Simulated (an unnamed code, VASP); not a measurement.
One calculation of WC, two programs

```
W C
1.0
    -0.04213    2.29018    2.28430
     2.30783    2.26760   -0.01955
    -2.42350    4.67042   -2.33222
W C
2 2
Direct
  0.96131 0.01384 0.01613
  0.52634 0.51343 0.46841
  0.38087 0.36464 0.90090
  0.88148 0.85810 0.36456
```

Change from the starting cell: cell x2, atoms moved at random (sigma 0.1 Å) and cell strained at random (1.5 %), then relaxed without symmetry.

Alike in both runs: task relaxation of cell and atoms; functional PBE; k mesh 8 × 8 × 8; occupations gaussian, width 0.2 eV; no spin polarisation.

```csv
,VASP,unnamed code
version,VASP 6.6.1,unnamed code
potentials or method,"VASP PAW PBE potentials, release 64 (W_sv, C)","scalar-relativistic, plane waves, PAW"
plane-wave cutoff (eV),600,420
valence electrons in the cell,36,36
```

|  | VASP | unnamed code | unnamed code less VASP |
| --- | --- | --- | --- |
| gap on the k mesh at the Fermi level, each at its own relaxed structure (eV) | none | none | - |
| relaxed volume (Å³/atom) | 12.99 | 12.96 | -0.027 |
| relaxed length of the cell vector where the two differ most in proportion (Å) | 3.306 | 3.300 | -0.0061 |

A gap of «none» marks a metal or a gap that the smearing closes.

Spin-orbit coupling is off throughout.

Cost of the runs:

|  | VASP | unnamed code |
| --- | --- | --- |
| wall time | not given | 236 s |
| run on | 1 core | 1 thread |
| processor | Intel Xeon 8259CL | Arm Neoverse V1 |
| launch command | `mpirun -np 1 vasp_std > vasp.out` | `dft run input.yaml --threads 1 --pin off --max-ram 2048MiB --backend cpu --events-out ev --progress --plain --runs-dir out` |

Each time is that of a single run on a shared host, so it is rough. The unnamed code's time covers its whole relaxation, of 8 steps. The unnamed code was a development build.
